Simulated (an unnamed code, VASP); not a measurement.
# Cs2Cl3 in VASP and in the unnamed code

```
Cs Cl
1.0
     5.36980    0.00000    0.00000
    -2.68490    4.65039    0.00000
     0.00000    0.00000    6.48354
Cs Cl
2 3
Direct
  0.33333 0.66667 0.13800
  0.66667 0.33333 0.86200
  0.00000 0.00000 0.00000
  0.33333 0.66667 0.62500
  0.66667 0.33333 0.37500
```

Alike in both runs: task relaxation of cell and atoms; functional PBE; k mesh 6 × 6 × 4; occupations gaussian, width 0.1 eV; no spin polarisation.

|  | VASP | unnamed code |
| --- | --- | --- |
| version | VASP 6.6.1 | unnamed code |
| potentials or method | VASP PAW PBE potentials, release 64 (Cs_sv, Cl) | scalar-relativistic, plane waves, PAW |
| plane-wave cutoff (eV) | 600 | 420 |
| valence electrons in the cell | 39 | 39 |

The unnamed code gave:

- gap on the k mesh at the Fermi level, each at its own relaxed structure (eV): none
- relaxed volume (Å³/atom): 43.85
- relaxed length of the cell vector where the two differ most in proportion (Å): 7.052

Task: What did VASP give for the same quantities?

Result: gap on the k mesh at the Fermi level, each at its own relaxed structure (eV): none; relaxed volume (Å³/atom): 44.10; relaxed length of the cell vector where the two differ most in proportion (Å): 7.173.

A gap of «none» marks a metal or a gap that the smearing closes.

Spin-orbit coupling is off throughout. Noted on VASP's run: the volume moved by over 15 %.

Cost of the runs:

|  | VASP | unnamed code |
| --- | --- | --- |
| wall time | not given | 15 s |
| run on | 1 core | 1 thread |
| processor | Intel Xeon Platinum 8375C (Ice Lake) | AMD EPYC 9B45 (Zen 5) |
| launch command | `mpirun -np 1 vasp_std > vasp.out` | `dft run input.yaml --threads 1 --pin off --max-ram 2560MiB --backend cpu --events-out ev --progress --plain --runs-dir out` |

Each run was timed once on a shared host, so it is rough. The unnamed code's time covers its whole relaxation, of 6 steps. The unnamed code was a development build.
